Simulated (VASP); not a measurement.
# Cu (Fm-3m) in VASP: single point with PBE

Aim: the single point of Cu with PBE.

Everything below comes from runs of VASP 6.6.1. Logs are shortened: lines on timing, memory, paths and dates and some standing lists are left out, and cuts for length are marked.

### Step 1. The cell of the first run

Symmetry: Fm-3m, No. 225, cubic system. Conventional cell: a = 3.630 Å, b = 3.630 Å, c = 3.630 Å, α = 90.00°, β = 90.00°, γ = 90.00°. Cu (site symmetry m-3m) has 12 Cu at 2.57 Å within 3.4 Å.

### Step 2. Single point, PBE

File INCAR:

```
ALGO = Normal ; EDIFF = 1E-6
ENCUT = 600 ; GGA = PE
GGA_COMPAT = False ; ISIF = 2
ISMEAR = -1 ; LASPH = True
LCHARG = False ; LREAL = False
LWAVE = False ; NBANDS = 12
NELM = 120 ; PREC = Accurate
SIGMA = 0.1
```

File KPOINTS:

```
k-points
0
Gamma
  20 20 20
```

File POSCAR:

```
Cu
1.0
    0.0000000000      1.8147994355      1.8147994355
    1.8147994355      0.0000000000      1.8147994355
    1.8147994355      1.8147994355      0.0000000000
Cu
1
Direct
    0.0000000000      0.0000000000      0.0000000000
```

Potentials or basis: VASP PAW PBE potentials, release 64 (Cu).

The run is started by

```bash
> cat potpaw_PBE.64/Cu/POTCAR > POTCAR
> mpirun -np 1 vasp_std > vasp.out
```

OUTCAR:

```text
EDIFF = 1E-6
   ENCUT = 600
   GGA = PE
   ISIF = 2
   ISMEAR = -1
   LASPH = True
   LREAL = False
   NELM = 120
   PREC = Accurate

 ion  position               nearest neighbor table
   1  0.000  0.000  0.000-

  LATTYP: Found a face centered cubic cell.
 ALAT       =     3.6295988710

  Lattice vectors:

 A1 = (   0.0000000000,   1.8147994355,   1.8147994355)
 A2 = (   1.8147994355,   0.0000000000,   1.8147994355)
 A3 = (   1.8147994355,   1.8147994355,   0.0000000000)

Analysis of symmetry for initial positions (statically):
=====================================================================
 Subroutine PRICEL returns:
 Original cell was already a primitive cell.

 Routine SETGRP: Setting up the symmetry group for a
 face centered cubic supercell.

 Subroutine GETGRP returns: Found 48 space group operations
 (whereof 48 operations were pure point group operations)
 out of a pool of 48 trial point group operations.

The static configuration has the point symmetry O_h .

Analysis of symmetry for dynamics (positions and initial velocities):
=====================================================================
 Subroutine PRICEL returns:
 Original cell was already a primitive cell.

 Routine SETGRP: Setting up the symmetry group for a
 face centered cubic supercell.

 Subroutine GETGRP returns: Found 48 space group operations
 (whereof 48 operations were pure point group operations)
 out of a pool of 48 trial point group operations.

The dynamic configuration has the point symmetry O_h .

 Subroutine INISYM returns: Found 48 space group operations
 (whereof 48 operations are pure point group operations),
 and found     1 'primitive' translations

----------------------------------------------------------------------------------------

                                     Primitive cell

  volume of cell :      11.9541

  direct lattice vectors                    reciprocal lattice vectors
     0.000000000  1.814799435  1.814799435    -0.275512539  0.275512539  0.275512539
     1.814799435  0.000000000  1.814799435     0.275512539 -0.275512539  0.275512539
     1.814799435  1.814799435  0.000000000     0.275512539  0.275512539 -0.275512539

  length of vectors
     2.566513975  2.566513975  2.566513975     0.477201715  0.477201715  0.477201715

  position of ions in fractional coordinates (direct lattice)
     0.000000000  0.000000000  0.000000000

  ion indices of the primitive-cell ions
   primitive index   ion index
                 1           1

----------------------------------------------------------------------------------------

 KPOINTS: k-points

Automatic generation of k-mesh.
 Grid dimensions read from file:
 generate k-points for:   20   20   20

 Generating k-lattice:

  Cartesian coordinates                     Fractional coordinates (reciprocal lattice)
    -0.013775627  0.013775627  0.013775627     0.050000000  0.000000000  0.000000000
     0.013775627 -0.013775627  0.013775627     0.000000000  0.050000000  0.000000000
     0.013775627  0.013775627 -0.013775627     0.000000000  0.000000000  0.050000000

  Length of vectors
     0.023860086  0.023860086  0.023860086

  Shift w.r.t. Gamma in fractional coordinates (k-lattice)
     0.000000000  0.000000000  0.000000000

 Subroutine IBZKPT returns following result:
 ===========================================

 Found    256 irreducible k-points:

 Following reciprocal coordinates:
            Coordinates               Weight
  0.000000  0.000000  0.000000      1.000000
  0.050000  0.000000  0.000000      8.000000
  0.100000  0.000000  0.000000      8.000000
  0.150000  0.000000  0.000000      8.000000
  0.200000  0.000000  0.000000      8.000000
  0.250000  0.000000  0.000000      8.000000
[... 16 lines left out ...]
 -0.400000  0.050000  0.000000     24.000000
 -0.350000  0.050000  0.000000     24.000000
 [... further k-points ...]
   k-points           NKPTS =    256   k-points in BZ     NKDIM =    256   number of bands    NBANDS=     12
   number of dos      NEDOS =    301   number of ions     NIONS =      1
   total plane-waves  NPLWV =  13824
   dimension x,y,z NGX =    24 NGY =   24 NGZ =   24
   dimension x,y,z NGXF=    48 NGYF=   48 NGZF=   48
   ions per type =               1
   NGX,Y,Z   is equivalent  to a cutoff of  15.55, 15.55, 15.55 a.u.
   NGXF,Y,Z  is equivalent  to a cutoff of  31.09, 31.09, 31.09 a.u.
 SYSTEM =  unknown system
   PREC   = accura    normal or accurate (medium, high low for compatibility)
   ISTART =      0    job   : 0-new  1-cont  2-samecut
   ICHARG =      2    charge: 1-file 2-atom 10-const
   ISPIN  =      1    spin polarized calculation?
   LNONCOLLINEAR =      F non collinear calculations
   LSORBIT =      F    spin-orbit coupling
   LASPH  =      T    aspherical Exc in radial PAW
   ENCUT  =  600.0 eV  44.10 Ry    6.64 a.u.   5.13  5.13  5.13*2*pi/ulx,y,z
   NELM   =    120;   NELMIN=  2; NELMDL= -5     # of ELM steps
   EDIFF  = 0.1E-05   stopping-criterion for ELM
   LREAL  =      F    real-space projection
   EDIFFG = 0.1E-04   stopping-criterion for IOM
   NSW    =      0    number of steps for IOM
   IBRION =     -1    ionic relax: 0-MD 1-quasi-New 2-CG
   NFREE  =      0    steps in history (QN), initial steepest desc. (CG)
   ISIF   =      2    stress and relaxation
   ISYM   =      2    0-nonsym 1-usesym 2-fastsym
   POTIM  = 0.5000    time-step for ionic-motion
   TEBEG  =    0.0;   TEEND  =   0.0 temperature during run
   PSTRESS=    0.0 pullay stress
   NELECT =      11.0000    total number of electrons
   NUPDOWN=      -1.0000    fix difference up-down
   EMIN   =  10.00;   EMAX   =-10.00  energy-range for DOS
   EFERMI =   0.00;   METHOD = LEGACY
   ISMEAR =    -1;   SIGMA  =   0.10  broadening in eV -4-tet -1-fermi 0-gaus
   EFERMI_NEDOS =   21; number of points for ismear=-14 and -15
   IALGO  =     38    algorithm
   IMIX   =      4    mixing-type and parameters
     AMIX     =   0.40;   BMIX     =  1.00
     AMIX_MAG =   1.60;   BMIX_MAG =  1.00
  volume/ion in A,a.u.               =      11.95        80.67
  Fermi-wavevector in a.u.,A,eV,Ry     =   1.592332  3.009072 34.497882  2.535523
  Thomas-Fermi vector in A             =   2.690734
   LORBIT       =      0    0 simple, 1 ext, 2 COOP (PROOUT), +10 PAW based schemes
   GGA     = PE    functional components
   LHFCALC =     F    Hartree Fock is set to
   AEXX    =    0.0000 exact exchange contribution
   IVDW    =     0    specifies the selected vdW correction
   LEPSILON=     F    determine dielectric tensor
   LRPA    =     F    only Hartree local field effects (RPA)
 non-spin polarized calculation
  energy-cutoff  :      600.00
  volume of cell :       11.95
 maximum number of plane-waves:       415
 NGX is ok and might be reduce to    24

 number of electron      10.9999998 magnetization

 Free energy of the ion-electron system (eV)
  ---------------------------------------------------
  ext. energy  EPLUGINS =         0.00000000
  ---------------------------------------------------
  free energy    TOTEN  =        -3.73338975 eV

  energy without entropy =       -3.72396993  energy(sigma->0) =       -3.72867984

 E-fermi :   7.4334     XC(G=0): -12.6560

 val. band max:        7.3895547449   @ k =   0.5000   0.2500   0.1000
 cond. band min:       7.4553537952   @ k =   0.5000   0.3500   0.1500
 fundamental gap:      0.0657990504
 Fermi energy:         7.4333898952

 k-point     1 :       0.0000    0.0000    0.0000
  band No.  band energies     occupation
      1      -1.8230      2.00000
      2       4.4454      2.00000
      3       4.4454      2.00000
      4       4.4454      2.00000
      5       5.2520      2.00000
      6       5.2520      2.00000
      7      29.9335      0.00000
      8      32.4843      0.00000
      9      32.4843      0.00000
     10      32.4843      0.00000
     11      34.9667      0.00000
     12      34.9667      0.00000

 k-point     2 :       0.0500    0.0000    0.0000
  band No.  band energies     occupation
      1      -1.7326      2.00000
      2       4.4263      2.00000
      3       4.4625      2.00000
      4       4.4625      2.00000
      5       5.2451      2.00000
      6       5.2451      2.00000
      7      29.4262      0.00000
      8      31.2729      0.00000
      9      32.1789      0.00000
     10      32.1789      0.00000
     11      35.4019      0.00000
     12      35.4019      0.00000

 k-point     3 :       0.1000    0.0000    0.0000
  band No.  band energies     occupation
      1      -1.4638      2.00000
      2       4.3735      2.00000
      3       4.5084      2.00000
      4       4.5084      2.00000
      5       5.2298      2.00000
      6       5.2298      2.00000
      7      27.3804      0.00000
      8      30.6501      0.00000
      9      31.5878      0.00000
     10      31.5878      0.00000
     11      36.3530      0.00000
     12      36.3530      0.00000
[... 286 lines left out ...]
 k-point    23 :      -0.4000    0.0500    0.0000
  band No.  band energies     occupation
      1       2.3142      2.00000
      2       4.4219      2.00000
      3       4.4672      2.00000
      4       5.1664      2.00000
      5       5.6884      2.00000
      6       6.1561      1.99999
      7      12.8044      0.00000
      8      27.1574      0.00000
      9      29.0829      0.00000
     10      29.6902      0.00000
     11      32.6422      0.00000
     12      34.0119      0.00000

 k-point    24 :      -0.3500    0.0500    0.0000
  band No.  band energies     occupation
      1       1.9655      2.00000
      2       4.4714      2.00000
      3       4.5105      2.00000
      4       4.6474      2.00000
      5       5.5619      2.00000
      6       5.8408      2.00000
      7      14.6459      0.00000
      8      27.0907      0.00000
      9      29.4879      0.00000
     10      30.3981      0.00000
     11      32.7289      0.00000
     12      34.4503      0.00000

 [... further k-points ...]

------------------------ aborting loop because EDIFF is reached ----------------------------------------

  FORCE on cell =-STRESS in cart. coord.  units (eV):
  Direction    XX          YY          ZZ          XY          YZ          ZX
  --------------------------------------------------------------------------------------
  -------------------------------------------------------------------------------------
  Total        0.0507862      0.0507862      0.0507862      0.0000000      0.0000000      0.0000000
  in kB        6.8067635      6.8067635      6.8067635      0.0000000      0.0000000      0.0000000
  external PRESSURE =       6.8067635 kB  Pullay stress =       0.0000000 kB

 VOLUME and BASIS-vectors are now :
 -----------------------------------------------------------------------------
  energy-cutoff  :      600.00
  volume of cell :       11.95
      direct lattice vectors                 reciprocal lattice vectors
     0.000000000  1.814799435  1.814799435    -0.275512539  0.275512539  0.275512539
     1.814799435  0.000000000  1.814799435     0.275512539 -0.275512539  0.275512539
     1.814799435  1.814799435  0.000000000     0.275512539  0.275512539 -0.275512539

 POSITION                                       TOTAL-FORCE (eV/Angst)
 -----------------------------------------------------------------------------------
      0.00000      0.00000      0.00000         0.000000      0.000000      0.000000
 -----------------------------------------------------------------------------------
    total drift:                               -0.000000      0.000000     -0.000000

  FREE ENERGIE OF THE ION-ELECTRON SYSTEM (eV)
  ---------------------------------------------------
  free  energy   TOTEN  =        -3.7333897463 eV

  energy  without entropy=       -3.7239699258  energy(sigma->0) =       -3.72867984
```

Run time: 28 s. Hardware: 1 thread of Intel Xeon (Emerald Rapids), shared host; peak memory 0.17 GiB.

What came out:

| Property | Result |
| --- | --- |
| Free energy | -3.7334 eV |
| Pressure | 0.7 GPa |
| Band gap on the k mesh | zero (an odd number of electrons rules out a gap without spin polarisation) |

The gap in the log of VASP goes by the Fermi energy; the results here count the filled bands.